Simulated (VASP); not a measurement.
Here is a VASP 6.6.1 calculation.

Contents of INCAR:

```
  PREC = Accurate
  ENCUT = 400
  EDIFF = 1E-6
  ISMEAR = 1
  SIGMA = 0.1
  LREAL = F
  LASPH = T
  NELM = 120
  ALGO = Normal
  ISIF = 2
  LWAVE = F
  LCHARG = F
  LDIPOL = T
  IDIPOL = 3
  DIPOL = 0.5 0.5 0.326
  GGA = CA
  NBANDS = 25
  GGA_COMPAT = F
  NELMDL = -8
```

File KPOINTS:

```
Automatic mesh
0
Gamma
  15 15 1
```

The input POSCAR:

```
Ti
1.0
    2.8738533663      0.0000000000      0.0000000000
   -1.4369266831      2.4888300219      0.0000000000
    0.0000000000      0.0000000000     28.2400311773
Ti
3
Direct
    0.6666666667      0.3333333333      0.2478750805
    0.3333333333      0.6666666667      0.3231347597
    0.6666666667      0.3333333333      0.4065247643
```

Potentials or basis: VASP PAW LDA potentials, release 64 (Ti_sv).

The run is started by

```console
$ cat potpaw_LDA.64/Ti_sv/POTCAR > POTCAR
$ mpirun -np 1 vasp_std > vasp.out
```

What does it give for the largest force?

0.577 eV/Å.

Predict the band gap on the k mesh.

zero (bands 18 and 19 overlap by 0.92 eV).

Forces in eV/Å, atoms in the order of the input:
```
Ti   0.000  0.000 -0.031
Ti   0.000  0.000  0.577
Ti   0.000  0.000 -0.546
```

Time and hardware: the LDA single point behind this (3 atoms in its input) took 3.5 min (wall time) on one MPI rank of Intel Xeon 8481C. The host was shared, so the time is rough.
